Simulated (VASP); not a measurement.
# Ir: single point with r2SCAN

The system is Ir.

```
Ir
1.0
     0.00000    1.91543    1.91543
     1.91543    0.00000    1.91543
     1.91543    1.91543    0.00000
Ir
1
Cartesian
  0.0000 0.0000 0.0000
```

```
Program                : VASP 6.6.1
Task                   : single point
Functional             : r2SCAN
Potentials or basis    : VASP PAW PBE potentials, release 64 (Ir)
Cutoff                 : 520 eV
k mesh                 : 18 × 18 × 18
Occupations            : gaussian, width 0.1 eV
Spin                   : no spin polarisation
Dipole correction      : no
Further INCAR settings : ALGO = Normal; EDIFF = 1e-07; NBANDS = 10
```

```yaml
Pressure: 6.7 GPa
Band_gap_on_the_k_mesh: zero (an odd number of electrons rules out a gap without spin polarisation)
```

Levels at points of the mesh, in eV from the Fermi level:
```csv
k point,band 1,band 2,band 3,band 4,band 5,band 6,band 7,band 8,band 9
"(0.00, 0.00, 0.00)",-11.65,-4.09,-4.09,-4.09,-1.35,-1.35,15.04,20.95,20.95
"(0.50, 0.00, 0.00)",-8.54,-4.24,-4.24,-0.77,0.90,0.90,7.69,14.67,20.84
"(0.50, 0.50, 0.00)",-8.34,-7.75,0.81,1.54,1.54,1.74,11.12,12.32,12.32
```

Wall time 85 s on 1 thread of Intel(R) Xeon(R) Platinum 8375C CPU @ 2.90GHz (Ice Lake), with other jobs on the host, peak memory 0.15 GiB.

Caveat: the cell stands under pressure; the PAW data sets were made with another functional, which shifts forces and pressure a little; spin-orbit coupling is left out, which moves the levels of the heavy elements.
